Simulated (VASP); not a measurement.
Here is a VASP 6.6.1 calculation.

File INCAR:

```
ALGO = Normal
EDIFF = 1E-6
ENCUT = 500
GGA = PE
GGA_COMPAT = F
ISIF = 2
ISMEAR = 0
ISPIN = 2
LASPH = T
LCHARG = F
LMAXMIX = 4
LORBIT = 11
LREAL = F
LWAVE = F
MAGMOM = 1 1 0 0 0 0
NBANDS = 53
NELM = 200
PREC = Accurate
SIGMA = 0.1
```

KPOINTS

```
k-points
0
Gamma
  6 6 2
```

POSCAR

```
TiW2
1.0
    2.7966014064      0.0000000000      0.0000000000
   -1.3983007032      2.4219278622      0.0000000000
    0.0000000000      0.0000000000     14.7502615976
Ti W
2 4
Direct
    0.3333333333      0.6666666667      0.7500000000
    0.6666666667      0.3333333333      0.2500000000
    0.3333333333      0.6666666667      0.0830848490
    0.3333333333      0.6666666667      0.4169151510
    0.6666666667      0.3333333333      0.9169151510
    0.6666666667      0.3333333333      0.5830848490
```

Potentials or basis: VASP PAW PBE potentials, release 64 (Ti_sv, W_sv).

The run is started by

```console
$ cat potpaw_PBE.64/Ti_sv/POTCAR potpaw_PBE.64/W_sv/POTCAR > POTCAR
$ mpirun -np 1 vasp_std > vasp.out
```

(1) Estimate the pressure.

(2) Estimate the net moment.

(3) What does it give for the largest force?

## Answers

(1) -0.1 GPa.

(2) 0.54 μB per cell.

(3) 0.012 eV/Å.

Caveat: the k points lie up to 0.43 Å⁻¹ apart; a moment this small can come from the mesh or the smearing.

The PBE single point behind this (6 atoms in its input) needed 3 min on one MPI rank of virtual AMD Turin. The host was shared with other jobs.
